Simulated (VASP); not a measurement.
# B3As5 (R-3m) in VASP: further runs

B3As5 is run at these levels: PBE; tasks: relaxation of cell and atoms.

Everything below comes from runs of VASP 6.6.1. Logs are shortened: lines on timing, memory, paths and dates and some standing lists are left out, and cuts for length are marked.

**1. The cell of the first run**

The structure is trigonal, space group R-3m (No. 166). The conventional cell has a = 6.286 Å, b = 6.286 Å, c = 14.735 Å, α = 90.00°, β = 90.00°, γ = 120.00°. B (site symmetry -3m) has 2 As at 1.92 Å within 2.5 Å. B (site symmetry 3m) has 3 As at 2.16 Å and 1 B at 2.57 Å within 2.9 Å. As (site symmetry 2/m) has 2 B at 2.16 Å within 2.9 Å. Within 2.5 Å of As (site symmetry 3m) lie 1 B at 1.92 Å.

The cell was generated, and may not be a known phase.

**2. Relaxation of cell and atoms, PBE**

INCAR

```
PREC = Accurate ; ENCUT = 500
EDIFF = 1E-7 ; ISMEAR = 0
SIGMA = 0.2 ; LREAL = F
LASPH = T ; NELM = 120
ALGO = Normal ; ISIF = 3
LWAVE = F ; LCHARG = F
GGA = PE ; IBRION = 2
NSW = 36 ; EDIFFG = -0.08
GGA_COMPAT = F ; NELMIN = 4
```

KPOINTS

```
regular mesh
0
Gamma
  3 3 3
```

POSCAR

```
B3As5
1.0
    3.1429436900      1.8145793800      4.9117100200
   -3.1429436900      1.8145793800      4.9117100200
    0.0000000000     -3.6291587700      4.9117100200
B As
3 5
Direct
    0.0000000000      0.0000000000      0.0000000000
    0.4127587500      0.4127587500      0.4127587500
    0.5872412500      0.5872412500      0.5872412500
    0.5000000000      0.5000000000      0.0000000000
    0.0000000000      0.5000000000      0.5000000000
    0.5000000000      0.0000000000      0.5000000000
    0.8700374200      0.8700374200      0.8700374200
    0.1299625800      0.1299625800      0.1299625800
```

Potentials or basis: VASP PAW PBE potentials, release 64 (B, As).

On the command line:

```
> cat potpaw_PBE.64/B/POTCAR potpaw_PBE.64/As/POTCAR > POTCAR
> mpirun -np 1 vasp_std > vasp.out
```

OUTCAR:

```text
PREC = Accurate
   ENCUT = 500
   EDIFF = 1E-7
   ISMEAR = 0
   LREAL = F
   LASPH = T
   NELM = 120
   ISIF = 3
   GGA = PE
   IBRION = 2
   NSW = 36
   EDIFFG = -0.08
   NELMIN = 4

 ion  position               nearest neighbor table
   1  0.000  0.000  0.000-   7 1.92   8 1.92
   2  0.413  0.413  0.413-   4 2.16   5 2.16   6 2.16
   3  0.587  0.587  0.587-   4 2.16   5 2.16   6 2.16
   4  0.500  0.500  0.000-   2 2.16   3 2.16
   5  0.000  0.500  0.500-   2 2.16   3 2.16
   6  0.500  0.000  0.500-   2 2.16   3 2.16
   7  0.870  0.870  0.870-   1 1.92
   8  0.130  0.130  0.130-   1 1.92

  LATTYP: Found a trigonal (rhomboedric) cell.
 ALAT       =     6.1070196238
 COS(alpha) =     0.4702822022

  Lattice vectors:

 A1 = (   3.1429436900,   1.8145793800,   4.9117100200)
 A2 = (  -3.1429436900,   1.8145793800,   4.9117100200)
 A3 = (   0.0000000000,  -3.6291587700,   4.9117100200)

Analysis of symmetry for initial positions (statically):
=====================================================================
 Subroutine PRICEL returns:
 Original cell was already a primitive cell.

 Routine SETGRP: Setting up the symmetry group for a
 trigonal (rhombohedral) supercell.

 Subroutine GETGRP returns: Found 12 space group operations
 (whereof 12 operations were pure point group operations)
 out of a pool of 12 trial point group operations.

The static configuration has the point symmetry D_3d.

Analysis of symmetry for dynamics (positions and initial velocities):
=====================================================================
 Subroutine PRICEL returns:
 Original cell was already a primitive cell.

 Routine SETGRP: Setting up the symmetry group for a
 trigonal (rhombohedral) supercell.

 Subroutine GETGRP returns: Found 12 space group operations
 (whereof 12 operations were pure point group operations)
 out of a pool of 12 trial point group operations.

The dynamic configuration has the point symmetry D_3d.

 Subroutine INISYM returns: Found 12 space group operations
 (whereof 12 operations are pure point group operations),
 and found     1 'primitive' translations

----------------------------------------------------------------------------------------

                                     Primitive cell

  volume of cell :     168.0725

  direct lattice vectors                    reciprocal lattice vectors
     3.142943690  1.814579380  4.911710020     0.159086528  0.091848650  0.067865027
    -3.142943690  1.814579380  4.911710020    -0.159086528  0.091848650  0.067865027
     0.000000000 -3.629158770  4.911710020     0.000000000 -0.183697300  0.067865027

  length of vectors
     6.107019624  6.107019624  6.107019625     0.195832479  0.195832479  0.195832479

  position of ions in fractional coordinates (direct lattice)
     0.000000000  0.000000000  0.000000000
     0.412758750  0.412758750  0.412758750
     0.587241250  0.587241250  0.587241250
     0.500000000  0.500000000  1.000000000
     0.000000000  0.500000000  0.500000000
     0.500000000  0.000000000  0.500000000
     0.870037420  0.870037420  0.870037420
     0.129962580  0.129962580  0.129962580

  ion indices of the primitive-cell ions
   primitive index   ion index
                 1           1
                 2           2
                 3           3
                 4           4
                 5           5
                 6           6
                 7           7
                 8           8

----------------------------------------------------------------------------------------

 KPOINTS: regular mesh

Automatic generation of k-mesh.
 Grid dimensions read from file:
 generate k-points for:    3    3    3

 Generating k-lattice:

  Cartesian coordinates                     Fractional coordinates (reciprocal lattice)
     0.053028843  0.030616217  0.022621676     0.333333333 -0.000000000  0.000000000
    -0.053028843  0.030616217  0.022621676    -0.000000000  0.333333333  0.000000000
     0.000000000 -0.061232433  0.022621676     0.000000000  0.000000000  0.333333333

  Length of vectors
     0.065277493  0.065277493  0.065277493

  Shift w.r.t. Gamma in fractional coordinates (k-lattice)
     0.000000000  0.000000000  0.000000000

 Subroutine IBZKPT returns following result:
 ===========================================

 Found      6 irreducible k-points:

 Following reciprocal coordinates:
            Coordinates               Weight
  0.000000  0.000000  0.000000      1.000000
  0.333333  0.000000  0.000000      6.000000
  0.333333  0.333333  0.000000      6.000000
 -0.333333  0.333333  0.000000      6.000000
  0.333333  0.333333  0.333333      2.000000
 -0.333333  0.333333  0.333333      6.000000
   k-points           NKPTS =      6   k-points in BZ     NKDIM =      6   number of bands    NBANDS=     22
   number of dos      NEDOS =    301   number of ions     NIONS =      8
   total plane-waves  NPLWV = 110592
   dimension x,y,z NGX =    48 NGY =   48 NGZ =   48
   dimension x,y,z NGXF=    96 NGYF=   96 NGZF=   96
   ions per type =               3   5
   NGX,Y,Z   is equivalent  to a cutoff of  13.07, 13.07, 13.07 a.u.
   NGXF,Y,Z  is equivalent  to a cutoff of  26.13, 26.13, 26.13 a.u.
 SYSTEM =  unknown system
   PREC   = accura    normal or accurate (medium, high low for compatibility)
   ISTART =      0    job   : 0-new  1-cont  2-samecut
   ICHARG =      2    charge: 1-file 2-atom 10-const
   ISPIN  =      1    spin polarized calculation?
   LNONCOLLINEAR =      F non collinear calculations
   LSORBIT =      F    spin-orbit coupling
   LASPH  =      T    aspherical Exc in radial PAW
   ENCUT  =  500.0 eV  36.75 Ry    6.06 a.u.  11.13 11.13 11.13*2*pi/ulx,y,z
   NELM   =    120;   NELMIN=  4; NELMDL= -5     # of ELM steps
   EDIFF  = 0.1E-06   stopping-criterion for ELM
   LREAL  =      F    real-space projection
   EDIFFG = -.8E-01   stopping-criterion for IOM
   NSW    =     36    number of steps for IOM
   IBRION =      2    ionic relax: 0-MD 1-quasi-New 2-CG
   NFREE  =      1    steps in history (QN), initial steepest desc. (CG)
   ISIF   =      3    stress and relaxation
   ISYM   =      2    0-nonsym 1-usesym 2-fastsym
   POTIM  = 0.5000    time-step for ionic-motion
   TEBEG  =    0.0;   TEEND  =   0.0 temperature during run
   PSTRESS=    0.0 pullay stress
   NELECT =      34.0000    total number of electrons
   NUPDOWN=      -1.0000    fix difference up-down
   EMIN   =  10.00;   EMAX   =-10.00  energy-range for DOS
   EFERMI =   0.00;   METHOD = LEGACY
   ISMEAR =     0;   SIGMA  =   0.20  broadening in eV -4-tet -1-fermi 0-gaus
   EFERMI_NEDOS =   21; number of points for ismear=-14 and -15
   IALGO  =     38    algorithm
   IMIX   =      4    mixing-type and parameters
     AMIX     =   0.40;   BMIX     =  1.00
     AMIX_MAG =   1.60;   BMIX_MAG =  1.00
  volume/ion in A,a.u.               =      21.01       141.78
  Fermi-wavevector in a.u.,A,eV,Ry     =   0.961027  1.816078 12.565974  0.923573
  Thomas-Fermi vector in A             =   2.090363
   LORBIT       =      0    0 simple, 1 ext, 2 COOP (PROOUT), +10 PAW based schemes
   GGA     = PE    functional components
   LHFCALC =     F    Hartree Fock is set to
   AEXX    =    0.0000 exact exchange contribution
   IVDW    =     0    specifies the selected vdW correction
   LEPSILON=     F    determine dielectric tensor
   LRPA    =     F    only Hartree local field effects (RPA)
 conjugate gradient relaxation of ions
 non-spin polarized calculation
 Gauss-broadening in eV      SIGMA  =   0.20
  energy-cutoff  :      500.00
  volume of cell :      168.07
 maximum number of plane-waves:      4311
 NGX is ok and might be reduce to    48

--------------------------------------- Ionic step        1  -------------------------------------------

 number of electron      33.9999999 magnetization

 Free energy of the ion-electron system (eV)
  ---------------------------------------------------
  ext. energy  EPLUGINS =         0.00000000
  ---------------------------------------------------
  free energy    TOTEN  =       -33.36506054 eV

  energy without entropy =      -33.23458763  energy(sigma->0) =      -33.29982408

------------------------ aborting loop because EDIFF is reached ----------------------------------------

  FORCE on cell =-STRESS in cart. coord.  units (eV):
  Direction    XX          YY          ZZ          XY          YZ          ZX
  --------------------------------------------------------------------------------------
  -------------------------------------------------------------------------------------
  Total       -5.6513242     -5.6513242     -8.2997491     -0.0000000      0.0000000      0.0000000
  in kB      -53.8721442    -53.8721441    -79.1186750     -0.0000000      0.0000001      0.0000000
  external PRESSURE =     -62.2876544 kB  Pullay stress =       0.0000000 kB
[... 27 lines left out ...]
  energy  without entropy=      -33.2345876262  energy(sigma->0) =      -33.29982408

--------------------------------------- Ionic step        2  -------------------------------------------

 number of electron      34.0000001 magnetization

 E-fermi :   3.9441     XC(G=0):  -9.7669

 val. band max:        3.9321240998   @ k =  -0.3333   0.3333   0.3333
 cond. band min:       3.9505796914   @ k =  -0.3333   0.3333   0.0000
 fundamental gap:      0.0184555916
 Fermi energy:         3.9441430140

 k-point     1 :       0.0000    0.0000    0.0000
  band No.  band energies     occupation
      1     -10.3490      2.00000
      2      -7.1923      2.00000
      3      -6.4413      2.00000
      4      -6.4413      2.00000
      5      -6.4348      2.00000
      6      -5.3528      2.00000
[... 216 lines left out ...]
  FREE ENERGIE OF THE ION-ELECTRON SYSTEM (eV)
  ---------------------------------------------------
  free  energy   TOTEN  =       -33.9695218075 eV

  energy  without entropy=      -33.8429600542  energy(sigma->0) =      -33.90624093

[... ionic steps 4 to 15 ...]

--------------------------------------- Ionic step       16  -------------------------------------------

 number of electron      33.9999998 magnetization

 E-fermi :   4.6164     XC(G=0):  -9.9424

 val. band max:        4.5527589275   @ k =  -0.3333   0.3333   0.3333
 cond. band min:       4.6752323024   @ k =   0.3333   0.3333   0.3333
 fundamental gap:      0.1224733749
 Fermi energy:         4.6164413628

 k-point     1 :       0.0000    0.0000    0.0000
  band No.  band energies     occupation
      1      -9.9846      2.00000
      2      -6.7297      2.00000
      3      -6.0699      2.00000
      4      -6.0699      2.00000
      5      -6.0199      2.00000
      6      -3.5940      2.00000
[... 220 lines left out ...]
  energy  without entropy=      -37.2162534572  energy(sigma->0) =      -37.24664015

--------------------------------------- Ionic step       18  -------------------------------------------

 number of electron      34.0000001 magnetization

 Free energy of the ion-electron system (eV)
  ---------------------------------------------------
  ext. energy  EPLUGINS =         0.00000000
  ---------------------------------------------------
  free energy    TOTEN  =       -37.28640568 eV

  energy without entropy =      -37.22952975  energy(sigma->0) =      -37.25796772

 E-fermi :   5.0247     XC(G=0): -10.1197

 val. band max:        4.9535424548   @ k =  -0.3333   0.3333   0.3333
 cond. band min:       5.2045975537   @ k =  -0.3333   0.3333   0.0000
 fundamental gap:      0.2510550988
 Fermi energy:         5.0247132800

 k-point     1 :       0.0000    0.0000    0.0000
  band No.  band energies     occupation
      1      -9.9249      2.00000
      2      -6.4993      2.00000
      3      -5.7799      2.00000
      4      -5.7799      2.00000
      5      -5.7081      2.00000
      6      -3.4215      2.00000
[... 174 lines left out ...]
  FREE ENERGIE OF THE ION-ELECTRON SYSTEM (eV)
  ---------------------------------------------------
  free  energy   TOTEN  =       -37.2864056849 eV

  energy  without entropy=      -37.2295297518  energy(sigma->0) =      -37.25796772

 reached required accuracy - stopping structural energy minimisation
```

It took 16 min on 1 thread of Intel Xeon 8259CL, shared host; peak memory 0.34 GiB.

What came out:

```
Free energy                           : -37.2864 eV
Relaxed volume                        : 16.96 Å³/atom
Relaxed cell                          : a = 5.311 Å, b = 5.311 Å, c = 5.311 Å, α = 74.30°, β = 74.30°, γ = 74.30°
Space group after relaxing (to 0.1 Å) : R-3m (No. 166)
Energy gained by relaxing             : 490.2 meV/atom
Ionic steps                           : 18
Pressure after relaxing               : 0.0 GPa
Largest force after relaxing          : 0.067 eV/Å
Band gap on the k mesh                : zero (bands 17 and 18 overlap by 1.62 eV)
```

Forces in eV/Å, atoms in the order of the input:
```
B    0.000  0.000  0.000
B    0.000  0.000 -0.067
B    0.000  0.000  0.067
As   0.000  0.000  0.000
As   0.000  0.000  0.000
As   0.000  0.000  0.000
As   0.000  0.000 -0.001
As   0.000  0.000  0.001
```

The path:
```csv
step,energy change (eV),largest force (eV/Å),pressure (GPa),volume (Å³)
1,0.0000,0.5906,-6.23,168.07
2,-0.5629,2.2141,-0.93,148.96
3,-0.6045,2.8051,1.56,143.04
4,-0.9677,2.1155,2.61,136.41
5,-1.4102,2.3464,11.49,117.77
6,-1.7561,1.7239,11.28,116.95
7,-1.9469,2.5701,15.09,114.49
8,-2.0656,0.3211,12.27,115.70
9,-2.0857,0.4143,12.78,115.41
10,-2.4762,0.7171,8.33,119.66
11,-3.1022,1.0544,-1.66,132.96
12,-3.1525,1.0809,-4.22,137.96
13,-3.6012,0.7718,-4.48,139.58
14,-3.8357,0.3573,-3.59,140.85
15,-3.6033,0.4884,0.43,142.76
16,-3.8673,0.2236,-2.84,141.38
17,-3.9120,0.1317,-1.19,137.90
18,-3.9213,0.0668,0.04,135.66
```

Final structure:
```
CELL_PARAMETERS angstrom
3.20743 1.85181 3.80673
-3.20743 1.85181 3.80673
0.00000 -3.70362 3.80673
ATOMIC_POSITIONS crystal
B 0.00000 0.00000 0.00000
B 0.42721 0.42721 0.42721
B 0.57279 0.57279 0.57279
As 0.50000 0.50000 0.00000
As 0.00000 0.50000 0.50000
As 0.50000 0.00000 0.50000
As 0.82947 0.82947 0.82947
As 0.17053 0.17053 0.17053
```

Caveat: the k points lie up to 0.42 Å⁻¹ apart in the final cell, too coarse for converged energies and pressures of a metal; the volume moved by over 15 % at a fixed basis, so the end points are rough; the relaxation stopped at a loose force limit of 0.08 eV/Å, so its end isn't a converged minimum.

(Continued in part 2 of 2.)

The gap in the log of VASP goes by the Fermi energy; the results here count the filled bands.